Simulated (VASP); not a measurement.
The system is Sn.

```
Sn
1.0
     0.00000    3.23334    3.23334
     3.23334    0.00000    3.23334
     3.23334    3.23334    0.00000
Sn
2
Direct
  0.00000 0.00000 0.00000
  0.25000 0.25000 0.25000
```

This isn't the form of Sn at room conditions, which is tetragonal (white tin).

* Program: VASP 6.6.1
* Task: relaxation of volume and atoms at fixed shape
* Functional: PBEsol
* Potentials or basis: VASP PAW PBE potentials, release 64 (Sn_d)
* Cutoff: 500 eV
* k mesh: 6 × 6 × 6
* Occupations: fermi-dirac, width 0.02 eV
* Spin: no spin polarisation

At the start: pressure 1.5 GPa; volume 33.80 Å³/atom.

Problem. Where does the relaxation end?

Solution. Over 3 steps the energy falls by 5.4 meV/atom and the volume is 34.96 Å³/atom (+3.4 %); space group Fd-3m (No. 227, to 0.1 Å) before and after.

The path:
| step | energy change (eV) | largest force (eV/Å) | pressure (GPa) | volume (Å³) |
| --- | --- | --- | --- | --- |
| 1 | 0.0000 | 0.0000 | 1.54 | 67.61 |
| 2 | -0.0093 | 0.0000 | -0.51 | 70.83 |
| 3 | -0.0108 | 0.0000 | 0.00 | 69.93 |

Final structure:
```cif
data_structure
_symmetry_space_group_name_H-M 'P 1'
_symmetry_Int_Tables_number 1
_cell_length_a 4.6244
_cell_length_b 4.6244
_cell_length_c 4.6244
_cell_angle_alpha 60.000
_cell_angle_beta 60.000
_cell_angle_gamma 60.000
_cell_volume 69.93
loop_
_atom_site_label
_atom_site_type_symbol
_atom_site_fract_x
_atom_site_fract_y
_atom_site_fract_z
_atom_site_occupancy
Sn1 Sn 0.00000 0.00000 0.00000 1
Sn2 Sn 0.25000 0.25000 0.25000 1
```

Caveat: the PAW data sets were made with another functional, which shifts forces and pressure a little.

Time and hardware: the PBEsol cell relaxation behind this (2 atoms in its input) took 77 s (wall time) on one MPI rank of AMD EPYC (Zen 3). Launch command: `mpirun -np 1 vasp_std > vasp.out`. The host was shared with other jobs, which can slow a run.
